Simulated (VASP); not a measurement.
# Ge in VASP: notebook, part 2 of 2

VASP 6.6.1. Earlier steps stand in the parts before.

## 4. Single point, PBE+D3(BJ) (layers slid over each other)

INCAR

```
PREC = Accurate
ENCUT = 520
EDIFF = 1E-7
ISMEAR = 0
SIGMA = 0.1
LREAL = False
LASPH = True
NELM = 60
ALGO = Normal
ISIF = 2
LWAVE = False
LCHARG = True
LDIPOL = True
IDIPOL = 3
DIPOL = 0.5 0.5 0.375
GGA = PE
IVDW = 12
LELF = True
LVHAR = True
LVACPOTAV = True
NBANDS = 36
```

KPOINTS

```
regular mesh
0
Gamma
  9 9 1
```

POSCAR

```
Ge
1.0
    4.0226895460      0.0000000000      0.0000000000
   -2.0113447730      3.4837513384      0.0000000000
    0.0000000000      0.0000000000     18.8685220369
Ge
4
Direct
    0.3333333333      0.6666666667      0.2747571330
    0.6666666667      0.3333333333      0.2384924474
    0.1111111111      0.8888888889      0.5108254912
    0.4444444444      0.5555555556      0.4745608056
```

Potentials or basis: VASP PAW PBE potentials, release 64 (Ge_d).

The run is started by

```bash
> cat potpaw_PBE.64/Ge_d/POTCAR > POTCAR
> mpirun -np 1 vasp_std > vasp.out
```

OUTCAR:

```text
PREC = Accurate
   ENCUT = 520
   EDIFF = 1E-7
   ISMEAR = 0
   LREAL = False
   LASPH = True
   NELM = 60
   ISIF = 2
   GGA = PE
   IVDW = 12
 IVDW          = 12

 ion  position               nearest neighbor table
   1  0.333  0.667  0.275-   2 2.42   2 2.42   2 2.42
   2  0.667  0.333  0.238-   1 2.42   1 2.42   1 2.42
   3  0.111  0.889  0.511-   4 2.42   4 2.42   4 2.42
   4  0.444  0.556  0.475-   3 2.42   3 2.42   3 2.42

  LATTYP: Found a hexagonal cell.
 ALAT       =     4.0226895460
 C/A-ratio  =     4.6905240440

  Lattice vectors:

 A1 = (   4.0226895460,   0.0000000000,   0.0000000000)
 A2 = (  -2.0113447730,   3.4837513384,   0.0000000000)
 A3 = (   0.0000000000,   0.0000000000,  18.8685220369)

Analysis of symmetry for initial positions (statically):
=====================================================================
 Subroutine PRICEL returns:
 Original cell was already a primitive cell.

 Routine SETGRP: Setting up the symmetry group for a
 hexagonal supercell.

 Subroutine GETGRP returns: Found  4 space group operations
 (whereof  2 operations were pure point group operations)
 out of a pool of 24 trial point group operations.

The static configuration has the point symmetry C_1h.
 The point group associated with its full space group is C_2h.

Analysis of symmetry for dynamics (positions and initial velocities):
=====================================================================
 Subroutine PRICEL returns:
 Original cell was already a primitive cell.

 Routine SETGRP: Setting up the symmetry group for a
 hexagonal supercell.

 Subroutine GETGRP returns: Found  4 space group operations
 (whereof  2 operations were pure point group operations)
 out of a pool of 24 trial point group operations.

The dynamic configuration has the point symmetry C_1h.
 The point group associated with its full space group is C_2h.

 Subroutine INISYM returns: Found  4 space group operations
 (whereof  2 operations are pure point group operations),
 and found     1 'primitive' translations

----------------------------------------------------------------------------------------
[... 124 lines left out ...]
   IVDW    =    12    specifies the selected vdW correction
   LEPSILON=     F    determine dielectric tensor
   LRPA    =     F    only Hartree local field effects (RPA)
 non-spin polarized calculation
 Gauss-broadening in eV      SIGMA  =   0.10
  energy-cutoff  :      520.00
  volume of cell :      264.42
 maximum number of plane-waves:      7165
 NGX is ok and might be reduce to    30

 dipolmoment           0.000000      0.000000      0.000000 electrons x Angstroem

 number of electron      55.9999981 magnetization

 dipolmoment           0.000000      0.000000     -0.000005 electrons x Angstroem

 Free energy of the ion-electron system (eV)
  ---------------------------------------------------
  ext. energy  EPLUGINS =         0.00000000
  ---------------------------------------------------
  free energy    TOTEN  =       -16.24517368 eV

  energy without entropy =      -16.24431048  energy(sigma->0) =      -16.24474208

 E-fermi :  -1.3608     XC(G=0):  -4.3914

 val. band max:       -1.4690882919   @ k =   0.3333   0.3333   0.0000
 cond. band min:      -1.2525164272   @ k =   0.3333   0.3333   0.0000
 fundamental gap:      0.2165718646
 Fermi energy:        -1.3608120420

 k-point     1 :       0.0000    0.0000    0.0000
  band No.  band energies     occupation
      1     -25.8638      2.00000
      2     -25.8638      2.00000
      3     -25.8638      2.00000
      4     -25.8636      2.00000
      5     -25.8146      2.00000
      6     -25.8134      2.00000
[... 925 lines left out ...]
     35       4.4530      0.00000
     36       5.3093      0.00000

 [... further k-points ...]

------------------------ aborting loop because EDIFF is reached ----------------------------------------

 Edisp (eV)   -0.81368

 E8    (eV) :    -0.3736

  FORCE on cell =-STRESS in cart. coord.  units (eV):
  Direction    XX          YY          ZZ          XY          YZ          ZX
  --------------------------------------------------------------------------------------
  -------------------------------------------------------------------------------------
  Total      -0.12072    -0.13733    -1.08852    -0.01439     0.12085    -0.20931
  in kB      -0.73146    -0.83212    -6.59544    -0.08717     0.73222    -1.26825
  external pressure =       -2.72 kB  Pullay stress =        0.00 kB

 VOLUME and BASIS-vectors are now :
 -----------------------------------------------------------------------------
  energy-cutoff  :      520.00
  volume of cell :      264.42
      direct lattice vectors                 reciprocal lattice vectors
     4.022689546  0.000000000  0.000000000     0.248589902  0.143523447  0.000000000
    -2.011344773  3.483751338  0.000000000     0.000000000  0.287046894  0.000000000
     0.000000000  0.000000000 18.868522037     0.000000000  0.000000000  0.052998322

 POSITION                                       TOTAL-FORCE (eV/Angst)
 -----------------------------------------------------------------------------------
     -0.00000      2.32250      5.18426         0.044648     -0.025778      0.259711
      2.01134      1.16125      4.50000         0.008003     -0.004621      0.012755
     -1.34090      3.09667      9.63852        -0.008003      0.004621     -0.012755
      0.67045      1.93542      8.95426        -0.044648      0.025778     -0.259711
 -----------------------------------------------------------------------------------
    total drift:                               -0.000004      0.000002      0.000042

  FREE ENERGIE OF THE ION-ELECTRON SYSTEM (eV)
  ---------------------------------------------------
  free  energy   TOTEN  =       -17.0588570765 eV

  energy  without entropy=      -17.0579938695  energy(sigma->0) =      -17.05842547

 vacuum level on the upper side and lower side of the slab         3.132         3.132
```

Run time: 3.2 min. Hardware: 1 thread of Intel Xeon 6975P-C (Granite Rapids), shared host; peak memory 0.45 GiB.

Results:

* Free energy: -17.0589 eV
* Largest force: 0.265 eV/Å
* Band gap on the k mesh: 0.22 eV
* Dispersion energy per atom: -0.203 eV

Forces on the atoms (eV/Å):
```
Ge   0.045 -0.026  0.260
Ge   0.008 -0.005  0.013
Ge  -0.008  0.005 -0.013
Ge  -0.045  0.026 -0.260
```

Levels at points of the mesh, in eV from the valence-band top:
```
           k point  band 25  band 26  band 27  band 28  band 29  band 30  band 31  band 32
(0.00, 0.00, 0.00)    -0.35    -0.34    -0.32    -0.31     0.62     0.79     2.08     3.56
```

Caveat: the cell differs from its parent crystal (layers slid over each other).

## 5. Single point, PBE+D3(BJ) (layers slid over each other)

INCAR

```
PREC = Accurate
ENCUT = 520
EDIFF = 1E-7
ISMEAR = 0
SIGMA = 0.1
LREAL = False
LASPH = True
NELM = 80
ALGO = Normal
ISIF = 2
LWAVE = False
LCHARG = False
LDIPOL = True
IDIPOL = 3
DIPOL = 0.5 0.5 0.389
GGA = PE
IVDW = 12
NBANDS = 36
```

KPOINTS

```
Automatic mesh
0
Gamma
  9 9 1
```

POSCAR, as its differences from that of step 4:

```diff
@@ -10,3 +10,3 @@
     0.6666666667      0.3333333333      0.2384924474
-    0.1111111111      0.8888888889      0.5108254912
-    0.4444444444      0.5555555556      0.4745608056
+    0.1111111111      0.8888888889      0.5389146016
+    0.4444444444      0.5555555556      0.5026499161
```

Potentials or basis: VASP PAW PBE potentials, release 64 (Ge_d).

The run is started by

```bash
> cat potpaw_PBE.64/Ge_d/POTCAR > POTCAR
> mpirun -np 1 vasp_std > vasp.out
```

OUTCAR:

```text
PREC = Accurate
   ENCUT = 520
   EDIFF = 1E-7
   ISMEAR = 0
   LREAL = False
   LASPH = True
   NELM = 80
   ISIF = 2
   GGA = PE
   IVDW = 12
 IVDW          = 12

 ion  position               nearest neighbor table
   1  0.333  0.667  0.275-   2 2.42   2 2.42   2 2.42
   2  0.667  0.333  0.238-   1 2.42   1 2.42   1 2.42
   3  0.111  0.889  0.539-   4 2.42   4 2.42   4 2.42
   4  0.444  0.556  0.503-   3 2.42   3 2.42   3 2.42

  LATTYP: Found a hexagonal cell.
 ALAT       =     4.0226895460
 C/A-ratio  =     4.6905240440

  Lattice vectors:

 A1 = (   4.0226895460,   0.0000000000,   0.0000000000)
 A2 = (  -2.0113447730,   3.4837513384,   0.0000000000)
 A3 = (   0.0000000000,   0.0000000000,  18.8685220369)

Analysis of symmetry for initial positions (statically):
=====================================================================
 Subroutine PRICEL returns:
 Original cell was already a primitive cell.

 Routine SETGRP: Setting up the symmetry group for a
 hexagonal supercell.

 Subroutine GETGRP returns: Found  4 space group operations
 (whereof  2 operations were pure point group operations)
 out of a pool of 24 trial point group operations.

The static configuration has the point symmetry C_1h.
 The point group associated with its full space group is C_2h.
[... 179 lines left out ...]
      1     -25.8491      2.00000
      2     -25.8490      2.00000
      3     -25.8490      2.00000
      4     -25.8490      2.00000
      5     -25.7987      2.00000
      6     -25.7987      2.00000
[... 925 lines left out ...]
     35       4.3744      0.00000
     36       5.1897      0.00000

 [... further k-points ...]

------------------------ aborting loop because EDIFF is reached ----------------------------------------

 vacuum level on the upper side and lower side of the slab       (xc-potential included)        -0.073        -0.067

 Edisp (eV)   -0.75502

 E8    (eV) :    -0.3451

  FORCE on cell =-STRESS in cart. coord.  units (eV):
  Direction    XX          YY          ZZ          XY          YZ          ZX
  --------------------------------------------------------------------------------------
  -------------------------------------------------------------------------------------
  Total      -0.15826    -0.16489    -0.78468    -0.00574     0.04415    -0.07647
  in kB      -0.95892    -0.99906    -4.75449    -0.03476     0.26753    -0.46337
  external pressure =       -2.24 kB  Pullay stress =        0.00 kB

 VOLUME and BASIS-vectors are now :
 -----------------------------------------------------------------------------
  energy-cutoff  :      520.00
  volume of cell :      264.42
      direct lattice vectors                 reciprocal lattice vectors
     4.022689546  0.000000000  0.000000000     0.248589902  0.143523447  0.000000000
    -2.011344773  3.483751338  0.000000000     0.000000000  0.287046894  0.000000000
     0.000000000  0.000000000 18.868522037     0.000000000  0.000000000  0.052998322

 POSITION                                       TOTAL-FORCE (eV/Angst)
 -----------------------------------------------------------------------------------
     -0.00000      2.32250      5.18426         0.014495     -0.008369      0.138497
      2.01134      1.16125      4.50000         0.002546     -0.001470      0.025260
     -1.34090      3.09667     10.16852        -0.002546      0.001470     -0.025260
      0.67045      1.93542      9.48426        -0.014495      0.008369     -0.138497
 -----------------------------------------------------------------------------------
    total drift:                               -0.000005      0.000001      0.000248

  FREE ENERGIE OF THE ION-ELECTRON SYSTEM (eV)
  ---------------------------------------------------
  free  energy   TOTEN  =       -16.9450485047 eV

  energy  without entropy=      -16.9430088375  energy(sigma->0) =      -16.94402867

 vacuum level on the upper side and lower side of the slab         3.053         3.059
```

stdout:

```text
POSCAR found type information on POSCAR Ge
 POSCAR found :  1 types and       4 ions
 scaLAPACK will be used
 LDA part: xc-table for (Slater+PW92), standard interpolation
 POSCAR, INCAR and KPOINTS ok, starting setup
 FFT: planning ... GRIDC
 FFT: planning ... GRID_SOFT
 FFT: planning ... GRID
 WAVECAR not read
 entering main loop
```

Wall time 3.3 min (1 thread of Intel Xeon 6975P-C (Granite Rapids), shared host); peak memory 0.45 GiB.

Results:

```
Free energy                : -16.9450 eV
Largest force              : 0.140 eV/Å
Band gap on the k mesh     : 0.11 eV
Dispersion energy per atom : -0.189 eV
```

Forces on the atoms (eV/Å):
```
Ge   0.014 -0.008  0.138
Ge   0.003 -0.001  0.025
Ge  -0.003  0.001 -0.025
Ge  -0.014  0.008 -0.138
```

Levels at points of the mesh, in eV from the valence-band top:
```
           k point  band 25  band 26  band 27  band 28  band 29  band 30  band 31  band 32
(0.00, 0.00, 0.00)    -0.40    -0.39    -0.38    -0.38     0.58     0.70     2.02     3.20
```

Caveat: the cell differs from its parent crystal (layers slid over each other).

## 6. The runs side by side

```tsv
cell	gap on the mesh (eV)	largest force (eV/Å)
as given, atomic positions A	0.07	0.14
as given, atomic positions B	0.02	0.05
as given, atomic positions C	0.22	0.26
as given, atomic positions D	0.11	0.14
```

Alike in all rows: task single point; level PBE+D3(BJ); potentials or basis VASP PAW PBE potentials, release 64 (Ge_d); no spin polarisation; k mesh 9 × 9 × 1; cutoff (eV) 520; smearing gaussian 0.1 eV.

Total energies depend on the potentials used, so only differences within one code and one set of settings carry meaning.
